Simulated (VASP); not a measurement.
Set up this calculation in VASP 6.6.1, as the native input.

| Item | Value |
| --- | --- |
| Task | single point |
| Functional | PBE |
| Potentials or basis | VASP PAW PBE potentials, release 64 (Si, Mo_sv, S) |
| Cutoff | 520 eV |
| k mesh | 3 × 4 × 2 |
| Occupations | fermi-dirac, width 0.01 eV |
| Spin | no spin polarisation |
| Dipole correction | no |
| Further INCAR settings | LREAL = Auto; ALGO = Normal; EDIFF = 1e-06; NBANDS = 175 |

The structure of SiMo11S24 (a cell with a defect) lies in POSCAR:

```
SiMo11S24
1.0
    9.5070000000      0.0000000000      0.0000000000
   -3.1690000000      5.4888690092      0.0000000000
    0.0000000000      0.0000000000     12.3240000000
Si Mo S
1 11 24
Direct
    0.1145064353      0.3357591264      0.2500000000
    0.1087890954      0.8320752302      0.2500000000
    0.4505799176      0.3312794812      0.2500000000
    0.4517297928      0.8430257697      0.2500000000
    0.7711402784      0.3357513465      0.2500000000
    0.7705246213      0.8213601361      0.2500000000
    0.2220147729      0.1666607007      0.7500000000
    0.2219811403      0.6667055920      0.7500000000
    0.5554167748      0.1667180363      0.7500000000
    0.5554170345      0.6667294482      0.7500000000
    0.8887879508      0.1668024264      0.7500000000
    0.8888508091      0.6668354525      0.7500000000
    0.1108687084      0.3333431219      0.6233242359
    0.1111003218      0.8335223936      0.6231249440
    0.4442224904      0.3332550830      0.6232683914
    0.4441857758      0.8333434995      0.6232762178
    0.7777678354      0.3334825112      0.6232518057
    0.7776313934      0.8334846065      0.6232547436
    0.2213684788      0.1708081167      0.1277769062
    0.2209244505      0.6602736511      0.1281401959
    0.5555895342      0.1660388725      0.1197376087
    0.5524812745      0.6640690793      0.1224288312
    0.8949057878      0.1711199221      0.1300652782
    0.8890846372      0.6674077696      0.1227562646
    0.1108687084      0.3333431219      0.8766757641
    0.1111003218      0.8335223936      0.8768750560
    0.4442224904      0.3332550830      0.8767316086
    0.4441857758      0.8333434995      0.8767237822
    0.7777678354      0.3334825112      0.8767481943
    0.7776313934      0.8334846065      0.8767452564
    0.2213684788      0.1708081167      0.3722230938
    0.2209244505      0.6602736511      0.3718598041
    0.5555895342      0.1660388725      0.3802623913
    0.5524812745      0.6640690793      0.3775711688
    0.8949057878      0.1711199221      0.3699347218
    0.8890846372      0.6674077696      0.3772437354
```

These files were run (other wordings do the same):

INCAR

```
PREC = Accurate
ENCUT = 520
EDIFF = 1E-6
ISMEAR = -1
SIGMA = 0.01
LREAL = Auto
LASPH = True
NELM = 80
ALGO = Normal
ISIF = 2
LWAVE = False
LCHARG = False
GGA = PE
NBANDS = 175
LUSENCCL = False
```

KPOINTS

```
regular mesh
0
Gamma
  3 4 2
```

Potentials or basis: VASP PAW PBE potentials, release 64 (Si, Mo_sv, S).

Command:

```bash
$ cat potpaw_PBE.64/Si/POTCAR potpaw_PBE.64/Mo_sv/POTCAR potpaw_PBE.64/S/POTCAR > POTCAR
$ mpirun -np 1 vasp_std > vasp.out
```

It gave:

The pressure is 2.9 GPa and the largest force is 0.023 eV/Å. The band gap on the k mesh is zero (bands 151 and 152 overlap by 0.04 eV).

Wall time 2.6 min on 1 × NVIDIA H100 80GB with 1 thread of Intel Xeon 8481C, with other jobs on the host, peak memory 2 GiB.
